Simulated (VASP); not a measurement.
# Hf2Pt in VASP: single point with revPBE

Aim: the single point of Hf2Pt with revPBE.

All numbers are computed with VASP 6.6.1; they aren't measurements. Logs are shortened: lines on timing, memory, paths and dates and some standing lists are left out, and cuts for length are marked.

**1. The cell of the first run**

The cell holds a disordered packing, 6 atoms: a = 4.959 Å, b = 4.382 Å, c = 5.878 Å, α = 80.75°, β = 106.06°, γ = 99.70°.

**2. Single point, revPBE**

INCAR reads:

```
PREC = Accurate
ENCUT = 400
EDIFF = 1E-6
ISMEAR = -1
SIGMA = 0.1
LREAL = F
LASPH = T
NELM = 120
ALGO = Normal
ISIF = 2
LWAVE = F
LCHARG = T
GGA = RE
LELF = T
LVHAR = T
NBANDS = 39
GGA_COMPAT = F
```

KPOINTS reads:

```
Automatic mesh
0
Gamma
  4 4 3
  0 0.5 0.5
```

POSCAR reads:

```
Hf2Pt
1.0
    4.7318730000      0.3030920000     -1.4527220000
   -0.7797970000      4.2245810000      0.8616350000
    0.1119520000     -0.1973680000      5.8737580000
Hf Pt
4 2
Direct
    0.3858240000      0.8290470000      0.5410980000
    0.2150250000      0.2852650000      0.8208970000
    0.8727970000      0.4361960000      0.3648820000
    0.8730010000      0.7710020000      0.9346650000
    0.3479890000      0.5504770000      0.1893140000
    0.6765230000      0.2912830000      0.7319500000
```

Potentials or basis: VASP PAW PBE potentials, release 64 (Hf_pv, Pt).

Launch:

```bash
$ cat potpaw_PBE.64/Hf_pv/POTCAR potpaw_PBE.64/Pt/POTCAR > POTCAR
$ mpirun -np 1 vasp_std > vasp.out
```

OUTCAR:

```text
PREC = Accurate
   ENCUT = 400
   EDIFF = 1E-6
   ISMEAR = -1
   LREAL = F
   LASPH = T
   NELM = 120
   ISIF = 2
   GGA = RE

 ion  position               nearest neighbor table
   1  0.386  0.829  0.541-   6 2.51   5 2.51   2 2.82   3 2.85   4 2.86   6 2.88   2 3.13   5 3.49
                             3 3.51   3 3.64   4 3.78   3 3.82   4 3.84
   2  0.215  0.285  0.821-   6 2.48   5 2.50   6 2.58   4 2.69   3 2.79   1 2.82   1 3.13   4 3.19
                             4 3.54   5 3.63
   3  0.873  0.436  0.365-   6 2.55   5 2.62   4 2.71   5 2.77   2 2.79   1 2.85   1 3.51   1 3.64
                             1 3.82   4 3.87
   4  0.873  0.771  0.935-   6 2.50   6 2.61   5 2.66   2 2.69   3 2.71   1 2.86   2 3.19   5 3.29
                             2 3.54   1 3.78   1 3.84   3 3.87
   5  0.348  0.550  0.189-   2 2.50   1 2.51   3 2.62   4 2.66   3 2.77   6 3.27   4 3.29   1 3.49
                             2 3.63
   6  0.677  0.291  0.732-   2 2.48   4 2.50   1 2.51   3 2.55   2 2.58   4 2.61   1 2.88   5 3.27

  LATTYP: Found a triclinic cell.
 ALAT       =     6.0388832864
 B/A-ratio  =     0.7255488186
 C/A-ratio  =     1.0861140327
 COS(alpha) =     0.0166594780
 COS(beta)  =     0.4294184209
 COS(gamma) =     0.5871790724

  Lattice vectors:

 A1 = (   3.9520760000,   4.5276730000,  -0.5910870000)
 A2 = (  -0.7797970000,   4.2245810000,   0.8616350000)
 A3 = (   4.8438250000,   0.1057240000,   4.4210360000)

Analysis of symmetry for initial positions (statically):
=====================================================================
 Subroutine PRICEL returns:
 Original cell was already a primitive cell.

 Routine SETGRP: Setting up the symmetry group for a
 triclinic supercell.

 Subroutine GETGRP returns: Found  1 space group operations
 (whereof  1 operations were pure point group operations)
 out of a pool of  2 trial point group operations.

The static configuration has the point symmetry C_1 .

Analysis of symmetry for dynamics (positions and initial velocities):
=====================================================================
 Subroutine PRICEL returns:
 Original cell was already a primitive cell.

 Routine SETGRP: Setting up the symmetry group for a
 triclinic supercell.

 Subroutine GETGRP returns: Found  1 space group operations
 (whereof  1 operations were pure point group operations)
 out of a pool of  2 trial point group operations.

The dynamic configuration has the point symmetry C_1 .

 Subroutine INISYM returns: Found  1 space group operations
 (whereof  1 operations are pure point group operations),
 and found     1 'primitive' translations

----------------------------------------------------------------------------------------

                                     Primitive cell

  volume of cell :     120.1032

  direct lattice vectors                    reciprocal lattice vectors
     4.731873000  0.303092000 -1.452722000     0.208023041  0.038939862 -0.002656411
    -0.779797000  4.224581000  0.861635000    -0.012435711  0.232770819  0.008058506
     0.111952000 -0.197368000  5.873758000     0.053273338 -0.024514917  0.168409642

  length of vectors
     4.959121702  4.381504634  5.878139197     0.211652912  0.233242022  0.178327892

  position of ions in fractional coordinates (direct lattice)
     0.385824000  0.829047000  0.541098000
     0.215025000  0.285265000  0.820897000
     0.872797000  0.436196000  0.364882000
     0.873001000  0.771002000  0.934665000
     0.347989000  0.550477000  0.189314000
     0.676523000  0.291283000  0.731950000

  ion indices of the primitive-cell ions
   primitive index   ion index
                 1           1
                 2           2
                 3           3
                 4           4
                 5           5
                 6           6

----------------------------------------------------------------------------------------

 KPOINTS: Automatic mesh

Automatic generation of k-mesh.
 Grid dimensions read from file:
 generate k-points for:    4    4    3

 Generating k-lattice:

  Cartesian coordinates                     Fractional coordinates (reciprocal lattice)
     0.052005760  0.009734965 -0.000664103     0.250000000  0.000000000 -0.000000000
    -0.003108928  0.058192705  0.002014626     0.000000000  0.250000000 -0.000000000
     0.017757779 -0.008171639  0.056136547     0.000000000  0.000000000  0.333333333

  Length of vectors
     0.052913228  0.058310505  0.059442631

  Shift w.r.t. Gamma in fractional coordinates (k-lattice)
     0.000000000  0.500000000  0.500000000

 Subroutine IBZKPT returns following result:
 ===========================================

 Found     24 irreducible k-points:

 Following reciprocal coordinates:
            Coordinates               Weight
  0.000000  0.125000  0.166667      2.000000
  0.250000  0.125000  0.166667      2.000000
  0.500000  0.125000  0.166667      2.000000
 -0.250000  0.125000  0.166667      2.000000
  0.000000  0.375000  0.166667      2.000000
  0.250000  0.375000  0.166667      2.000000
[... 16 lines left out ...]
  0.500000  0.375000  0.500000      2.000000
 -0.250000  0.375000  0.500000      2.000000
   k-points           NKPTS =     24   k-points in BZ     NKDIM =     24   number of bands    NBANDS=     39
   number of dos      NEDOS =    301   number of ions     NIONS =      6
   total plane-waves  NPLWV =  38400
   dimension x,y,z NGX =    32 NGY =   30 NGZ =   40
   dimension x,y,z NGXF=    64 NGYF=   60 NGZF=   80
   ions per type =               4   2
   NGX,Y,Z   is equivalent  to a cutoff of  10.73, 11.38, 11.31 a.u.
   NGXF,Y,Z  is equivalent  to a cutoff of  21.45, 22.77, 22.63 a.u.
 SYSTEM =  unknown system
   PREC   = accura    normal or accurate (medium, high low for compatibility)
   ISTART =      0    job   : 0-new  1-cont  2-samecut
   ICHARG =      2    charge: 1-file 2-atom 10-const
   ISPIN  =      1    spin polarized calculation?
   LNONCOLLINEAR =      F non collinear calculations
   LSORBIT =      F    spin-orbit coupling
   LASPH  =      T    aspherical Exc in radial PAW
   ENCUT  =  400.0 eV  29.40 Ry    5.42 a.u.   8.09  7.15  9.59*2*pi/ulx,y,z
   NELM   =    120;   NELMIN=  2; NELMDL= -5     # of ELM steps
   EDIFF  = 0.1E-05   stopping-criterion for ELM
   LREAL  =      F    real-space projection
   EDIFFG = 0.1E-04   stopping-criterion for IOM
   NSW    =      0    number of steps for IOM
   IBRION =     -1    ionic relax: 0-MD 1-quasi-New 2-CG
   NFREE  =      0    steps in history (QN), initial steepest desc. (CG)
   ISIF   =      2    stress and relaxation
   ISYM   =      2    0-nonsym 1-usesym 2-fastsym
   POTIM  = 0.5000    time-step for ionic-motion
   TEBEG  =    0.0;   TEEND  =   0.0 temperature during run
   PSTRESS=    0.0 pullay stress
   NELECT =      60.0000    total number of electrons
   NUPDOWN=      -1.0000    fix difference up-down
   EMIN   =  10.00;   EMAX   =-10.00  energy-range for DOS
   EFERMI =   0.00;   METHOD = LEGACY
   ISMEAR =    -1;   SIGMA  =   0.10  broadening in eV -4-tet -1-fermi 0-gaus
   EFERMI_NEDOS =   21; number of points for ismear=-14 and -15
   IALGO  =     38    algorithm
   IMIX   =      4    mixing-type and parameters
     AMIX     =   0.40;   BMIX     =  1.00
     AMIX_MAG =   1.60;   BMIX_MAG =  1.00
  volume/ion in A,a.u.               =      20.02       135.08
  Fermi-wavevector in a.u.,A,eV,Ry     =   1.298994  2.454742 22.958267  1.687385
  Thomas-Fermi vector in A             =   2.430286
   LORBIT       =      0    0 simple, 1 ext, 2 COOP (PROOUT), +10 PAW based schemes
   GGA     = RE    functional components
   LHFCALC =     F    Hartree Fock is set to
   AEXX    =    0.0000 exact exchange contribution
   IVDW    =     0    specifies the selected vdW correction
   LEPSILON=     F    determine dielectric tensor
   LRPA    =     F    only Hartree local field effects (RPA)
 non-spin polarized calculation
  energy-cutoff  :      400.00
  volume of cell :      120.10
 maximum number of plane-waves:      2196
   NGX = 17   NGY = 15   NGZ = 19

 number of electron      59.9999999 magnetization

 Free energy of the ion-electron system (eV)
  ---------------------------------------------------
  ext. energy  EPLUGINS =         0.00000000
  ---------------------------------------------------
  free energy    TOTEN  =       -47.67549243 eV

  energy without entropy =      -47.48989557  energy(sigma->0) =      -47.58269400

 E-fermi :   6.6689     XC(G=0): -11.5522

 val. band max:        6.6634334890   @ k =  -0.0000   0.1250   0.5000
 cond. band min:       6.6787645926   @ k =   0.0000   0.1250   0.1667
 fundamental gap:      0.0153311036
 Fermi energy:         6.6688874070

 k-point     1 :       0.0000    0.1250    0.1667
  band No.  band energies     occupation
      1     -24.6798      2.00000
      2     -24.5246      2.00000
      3     -24.4685      2.00000
      4     -24.1880      2.00000
      5     -24.1655      2.00000
      6     -24.0812      2.00000
[... 31 lines left out ...]
     38       9.5251      0.00000
     39      10.1368      0.00000

 k-point     2 :       0.2500    0.1250    0.1667
  band No.  band energies     occupation
      1     -24.6685      2.00000
      2     -24.5012      2.00000
      3     -24.3598      2.00000
      4     -24.2496      2.00000
      5     -24.1855      2.00000
      6     -24.0996      2.00000
[... 31 lines left out ...]
     38       9.5484      0.00000
     39       9.8483      0.00000

 k-point     3 :       0.5000    0.1250    0.1667
  band No.  band energies     occupation
      1     -24.6798      2.00000
      2     -24.5091      2.00000
      3     -24.3761      2.00000
      4     -24.2275      2.00000
      5     -24.1901      2.00000
      6     -24.1115      2.00000
[... 832 lines left out ...]
 k-point    23 :       0.5000    0.3750    0.5000
  band No.  band energies     occupation
      1     -24.6942      2.00000
      2     -24.5574      2.00000
      3     -24.4793      2.00000
      4     -24.3131      2.00000
      5     -24.1158      2.00000
      6     -24.0727      2.00000
[... 31 lines left out ...]
     38       9.4576      0.00000
     39       9.6365      0.00000

 k-point    24 :      -0.2500    0.3750    0.5000
  band No.  band energies     occupation
      1     -24.6900      2.00000
      2     -24.5101      2.00000
      3     -24.4799      2.00000
      4     -24.2791      2.00000
      5     -24.1476      2.00000
      6     -24.0978      2.00000
[... 31 lines left out ...]
     38       9.5661      0.00000
     39       9.7943      0.00000

------------------------ aborting loop because EDIFF is reached ----------------------------------------

  FORCE on cell =-STRESS in cart. coord.  units (eV):
  Direction    XX          YY          ZZ          XY          YZ          ZX
  --------------------------------------------------------------------------------------
  -------------------------------------------------------------------------------------
  Total       23.5351515     20.6854608     21.2089975      4.3032494     -0.0278813      1.2868776
  in kB      313.9591392    275.9442385    282.9282235     57.4053867     -0.3719370     17.1669595
  external PRESSURE =     290.9438671 kB  Pullay stress =       0.0000000 kB

 VOLUME and BASIS-vectors are now :
 -----------------------------------------------------------------------------
  energy-cutoff  :      400.00
  volume of cell :      120.10
      direct lattice vectors                 reciprocal lattice vectors
     4.731873000  0.303092000 -1.452722000     0.208023041  0.038939862 -0.002656411
    -0.779797000  4.224581000  0.861635000    -0.012435711  0.232770819  0.008058506
     0.111952000 -0.197368000  5.873758000     0.053273338 -0.024514917  0.168409642

 POSITION                                       TOTAL-FORCE (eV/Angst)
 -----------------------------------------------------------------------------------
      1.23976      3.51252      3.33212        -1.742953      1.175993     -1.341394
      0.88692      1.10828      4.75517         0.933154     -0.398313      1.059248
      3.83067      2.03527      1.25114         0.038037     -1.999092     -1.026077
      3.63434      3.33729      4.88609         0.211051      0.058947      1.627771
      1.23857      2.39364      1.08076         0.468422      0.429833     -0.145317
      3.05602      1.29113      3.56748         0.092288      0.732632     -0.174231
 -----------------------------------------------------------------------------------
    total drift:                               -0.000906     -0.000284     -0.000056

  FREE ENERGIE OF THE ION-ELECTRON SYSTEM (eV)
  ---------------------------------------------------
  free  energy   TOTEN  =       -47.6754924329 eV

  energy  without entropy=      -47.4898955745  energy(sigma->0) =      -47.58269400
```

Run time: 62 s. Hardware: 1 thread of Intel Xeon 8481C, shared host; peak memory 0.22 GiB.

What came out:

```
Free energy            : -47.6755 eV
Pressure               : 29.1 GPa
Largest force          : 2.494 eV/Å
Band gap on the k mesh : zero (bands 30 and 31 overlap by 0.11 eV)
```

Forces on the atoms (eV/Å):
```
Hf  -1.743  1.176 -1.341
Hf   0.933 -0.398  1.059
Hf   0.038 -1.999 -1.026
Hf   0.211  0.059  1.628
Pt   0.468  0.430 -0.145
Pt   0.092  0.733 -0.174
```

Caveat: the k points lie up to 0.37 Å⁻¹ apart; the PAW data sets were made with another functional, which shifts forces and pressure a little; spin-orbit coupling is left out, which moves the levels of the heavy elements.
